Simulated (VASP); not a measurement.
Write the native input for VASP 6.6.1 that does the following.

- Task: single point
- Functional: LDA
- Potentials or basis: VASP PAW LDA potentials, release 64 (Sn_d, O_h)
- Cutoff: 1340 eV
- k mesh: 10 × 10 × 8
- Occupations: gaussian, width 0.15 eV
- Spin: no spin polarisation
- Dipole correction: no
- Further INCAR settings: ALGO = Normal; EDIFF = 1e-06; NBANDS = 28

The structure of SnO lies in POSCAR:

```
SnO
1.0
    3.7657594054      0.0000000000      0.0000000000
    0.0000000000      3.7657594054      0.0000000000
    0.0000000000      0.0000000000      4.7726000000
Sn O
2 2
Direct
    0.0000000000      0.5000000000      0.2455950842
    0.5000000000      0.0000000000      0.7544049158
    0.0000000000      0.0000000000      0.0000000000
    0.5000000000      0.5000000000      0.0000000000
```

One way to write it, as run:

INCAR

```
PREC     = Accurate       # precision mode
ENCUT    = 1340           # plane-wave cutoff, eV
EDIFF    = 1E-6           # SCF threshold, eV
ISMEAR   = 0              # smearing method
SIGMA    = 0.15           # smearing width, eV
LREAL    = False          # projectors in reciprocal space
LASPH    = True           # aspherical terms in the spheres
NELM     = 120            # most SCF steps
ALGO     = Normal         # electronic algorithm
ISIF     = 2              # what is computed and relaxed
LWAVE    = False          # write WAVECAR
LCHARG   = False          # write CHGCAR
NBANDS   = 28             # bands
GGA_COMPAT= False
```

KPOINTS

```
Automatic mesh
0
Gamma
  10 10 8
```

Potentials or basis: VASP PAW LDA potentials, release 64 (Sn_d, O_h).

The run is started by

```bash
$ cat potpaw_LDA.64/Sn_d/POTCAR potpaw_LDA.64/O_h/POTCAR > POTCAR
$ mpirun -np 1 vasp_std > vasp.out
```

It gave:

| Item | Value |
| --- | --- |
| Pressure | -1.8 GPa |
| Largest force | 0.333 eV/Å |
| Band gap on the k mesh | zero (bands 20 and 21 overlap by 0.24 eV) |

Caveat: semilocal functionals underestimate gaps, and a narrow one can read as zero; spin-orbit coupling is left out, which moves the levels of the heavy elements.

Run time: 12 min on 1 thread of Intel(R) Xeon(R) Platinum 8488C (Sapphire Rapids) (shared host), peak memory 0.77 GiB.
